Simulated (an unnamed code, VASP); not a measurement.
## CuO in VASP and in the unnamed code

INCAR

```
SYSTEM = CuO
PREC     = Accurate       ! precision mode
ENCUT    = 520            ! plane-wave cutoff, eV
EDIFF    = 1E-7           ! SCF threshold, eV
ISMEAR   = 0              ! smearing method
SIGMA    = 0.1            ! smearing width, eV
LREAL    = .FALSE.        ! projectors in reciprocal space
LASPH    = .TRUE.         ! aspherical terms in the spheres
NELM     = 100            ! most SCF steps
ALGO     = Normal         ! electronic algorithm
ISIF     = 2              ! what is computed and relaxed
LWAVE    = .FALSE.        ! write WAVECAR
LCHARG   = .TRUE.         ! write CHGCAR
GGA      = PS             ! functional
LELF     = .TRUE.         ! ELF
LVHAR    = .TRUE.       
NBANDS   = 44             ! bands
```

Contents of KPOINTS:

```
Automatic mesh
0
G
  10 10 8
  0 0 0
```

POSCAR

```
CuO
1.0
    4.0850661606      0.0000000000      0.0000000000
    0.0000000000      4.1007163537      0.0000000000
    0.0000000000      0.0000000000      5.3978007182
Cu O
4 4
Direct
    0.2500000000      0.2500000000      0.5000000000
    0.2500000000      0.7500000000      0.0000000000
    0.7500000000      0.7500000000      0.5000000000
    0.7500000000      0.2500000000      0.0000000000
    0.5000000000      0.0000000000      0.7500000000
    0.5000000000      0.0000000000      0.2500000000
    0.0000000000      0.5000000000      0.7500000000
    0.0000000000      0.5000000000      0.2500000000
```

Input for the unnamed code:

```yaml
crystal:
  lattice:
    - [4.0850661606, 0.0, 0.0]
    - [0.0, 4.1007163537, 0.0]
    - [0.0, 0.0, 5.3978007182]
  atoms:
    - { symbol: Cu, position: [0.25, 0.25, 0.5] }
    - { symbol: Cu, position: [0.25, 0.75, 0.0] }
    - { symbol: Cu, position: [0.75, 0.75, 0.5] }
    - { symbol: Cu, position: [0.75, 0.25, 0.0] }
    - { symbol: O, position: [0.5, 0.0, 0.75] }
    - { symbol: O, position: [0.5, 0.0, 0.25] }
    - { symbol: O, position: [0.0, 0.5, 0.75] }
    - { symbol: O, position: [0.0, 0.5, 0.25] }
basis:
  ecutwfc: 420
kpoints:
  mp_grid: { grid: [10, 10, 8] }
hamiltonian:
  xc: pbesol
scf:
  occupations: { method: gaussian, width: 0.1 }
output:
  forces: true
  stress: true
  eigenvalues: true
```

Change from the starting cell: strain along c alone, the other axes held, atoms relaxed: +6.0 %.

Alike in both runs: task single point; functional PBEsol; k mesh 10 × 10 × 8; occupations gaussian, width 0.1 eV; no spin polarisation.

```csv
,VASP,unnamed code
version,VASP 6.6.1,unnamed code
potentials or method,"VASP PAW PBE potentials, release 64 (Cu, O)","scalar-relativistic, plane waves, PAW"
plane-wave cutoff (eV),520,420
valence electrons in the cell,68,100
```

```csv
,VASP,unnamed code,unnamed code less VASP
gap on the k mesh at the Fermi level (eV),none,none,-
pressure (GPa),-10.5,-11.1,-0.59
"traceless stress, the component that is largest in VASP (GPa)",-8.00,-8.27,-0.273
```

VASP's potentials were made for PBE, not for PBEsol. A gap of «none» marks a metal or a gap that the smearing closes. VASP's potentials hold 68 valence electrons a cell and the unnamed code's 100, so a difference there can come from the potentials and not from the codes.

Time and hardware:

|  | VASP | unnamed code |
| --- | --- | --- |
| wall time | not given | 35 s |
| run on | 1 core | 1 thread |
| processor | Intel Xeon Platinum 8259CL (Skylake/Cascade Lake) | Intel Xeon Platinum 8375C (Ice Lake) |
| launch command | `mpirun -np 1 vasp_std > vasp.out` | `dft run input.yaml --threads 1 --pin off --max-ram 2560MiB --backend cpu --events-out ev --progress --plain --runs-dir out` |

Each run was timed once on a host shared with other jobs, which can slow it. A run may also have computed things that aren't shown. The unnamed code was a development build. These times show the scale of the cost.
